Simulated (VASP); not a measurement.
Write the native input for VASP 6.6.1 that does the following.

```
Task                   : single point
Functional             : PBE
Dispersion             : D3(BJ)
Potentials or basis    : VASP PAW PBE potentials, release 64 (Be, Si)
Cutoff                 : 520 eV
k mesh                 : 6 × 6 × 1
Occupations            : gaussian, width 0.1 eV
Spin                   : no spin polarisation
Dipole correction      : yes
Further INCAR settings : ALGO = Normal; EDIFF = 1e-06; NBANDS = 17
```

The structure of Be2Si lies in POSCAR:

```
Be2Si
1.0
    3.7021397739      0.0000000000      0.0000000000
   -1.8510698869      3.2061470926      0.0000000000
    0.0000000000      0.0000000000     33.1038804800
Be Si
4 2
Direct
    0.0000000000      0.0000000000      0.2538521230
    0.3333333333      0.6666666667      0.2376196545
    0.3333333333      0.6666666667      0.3405308188
    0.6666666667      0.3333333333      0.3393771170
    0.6666666667      0.3333333333      0.2262739732
    0.0000000000      0.0000000000      0.3241988327
```

One way to write it, as run:

INCAR

```
SYSTEM = Be2Si
ALGO = Normal
DIPOL = 0.5 0.5 0.287
EDIFF = 1E-6
ENCUT = 520
GGA = PE
IDIPOL = 3
ISIF = 2
ISMEAR = 0
IVDW = 12
LASPH = .True.
LCHARG = .False.
LDIPOL = .True.
LREAL = .False.
LWAVE = .False.
NBANDS = 17
NELM = 80
PREC = Accurate
SIGMA = 0.1
```

KPOINTS

```
k-points
0
Gamma
  6 6 1
  0 0 0
```

Potentials or basis: VASP PAW PBE potentials, release 64 (Be, Si).

The run is started by

```console
$ cat potpaw_PBE.64/Be/POTCAR potpaw_PBE.64/Si/POTCAR > POTCAR
$ mpirun -np 1 vasp_std > vasp.out
```

It gave:

* Largest force: 0.004 eV/Å
* Band gap on the k mesh: 0.39 eV (least direct gap 0.52 eV)
* Dispersion energy per atom: -0.211 eV

It took 44 s on 1 thread of Intel(R) Xeon(R) 6975P-C (Granite Rapids), on a shared host, peak memory 0.45 GiB.
